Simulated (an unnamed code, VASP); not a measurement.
# CaF2: VASP beside the unnamed code

The input INCAR:

```
  ALGO = Normal
  EDIFF = 1E-6
  ENCUT = 600
  GGA = PS
  GGA_COMPAT = False
  ISIF = 2
  ISMEAR = -1
  LASPH = True
  LCHARG = False
  LREAL = False
  LWAVE = False
  NBANDS = 19
  NELM = 120
  PREC = Accurate
  SIGMA = 0.02
```

Contents of KPOINTS:

```
k-points
0
Gamma
  8 8 8
```

The input POSCAR:

```
CaF2
1.0
    0.0000000000      2.6754945594      2.6754945594
    2.6754945594      0.0000000000      2.6754945594
    2.6754945594      2.6754945594      0.0000000000
Ca F
1 2
Direct
    0.0000000000      0.0000000000      0.0000000000
    0.2500000000      0.2500000000      0.2500000000
    0.7500000000      0.7500000000      0.7500000000
```

Input for the unnamed code:

```yaml
crystal:
  lattice:
    - [0.0, 2.6754945594, 2.6754945594]
    - [2.6754945594, 0.0, 2.6754945594]
    - [2.6754945594, 2.6754945594, 0.0]
  atoms:
    - { symbol: Ca, position: [0.0, 0.0, 0.0] }
    - { symbol: F, position: [0.25, 0.25, 0.25] }
    - { symbol: F, position: [0.75, 0.75, 0.75] }
kpoints:
  mp_grid: { grid: [8, 8, 8] }
  band_path:
    path:
      - [0.0, 0.0, 0.0]
      - [0.5, 0.0, 0.5]
      - [0.625, 0.25, 0.625]
      - [0.375, 0.375, 0.75]
      - [0.0, 0.0, 0.0]
      - [0.5, 0.5, 0.5]
      - [0.5, 0.25, 0.75]
      - [0.5, 0.0, 0.5]
    npoints: 5
scf:
  occupations: { method: fermi_dirac, width: 0.02 }
hamiltonian:
  xc: pbesol
  pseudopotentials: { kind: all_electron, lapw: { basis_error: 0.001 } }
output:
  forces: true
  stress: true
  eigenvalues: true
```

Change from the starting cell: volume scaled by 0.94.

Alike in both runs: task single point; functional PBEsol; k mesh 8 × 8 × 8; occupations fermi-dirac, width 0.02 eV; no spin polarisation.

|  | VASP | unnamed code |
| --- | --- | --- |
| version | VASP 6.6.1 | unnamed code |
| potentials or method | VASP PAW PBE potentials, release 64 (Ca_sv, F), cutoff 600 eV | all-electron LAPW, scalar-relativistic |

```tsv
	VASP	unnamed code	unnamed code less VASP
gap on the k mesh at the Fermi level (eV)	7.45	7.47	+0.013
pressure (GPa)	4.1	3.6	-0.41
```

VASP's potentials were made for PBE, not for PBEsol. The unnamed code ran all-electron here, and VASP with PAW potentials.

Cost of the runs:

- unnamed code: 10 s of wall time on 1 thread of an Arm Neoverse V1, started by `dft run input.yaml --threads 1 --pin off --max-ram 6144MiB --backend cpu --events-out ev --progress --plain --runs-dir out`.

Each run was timed once on a host shared with other jobs, which can slow it. A time includes anything else that the run computed. The unnamed code was a development build. These times show the scale of the cost.
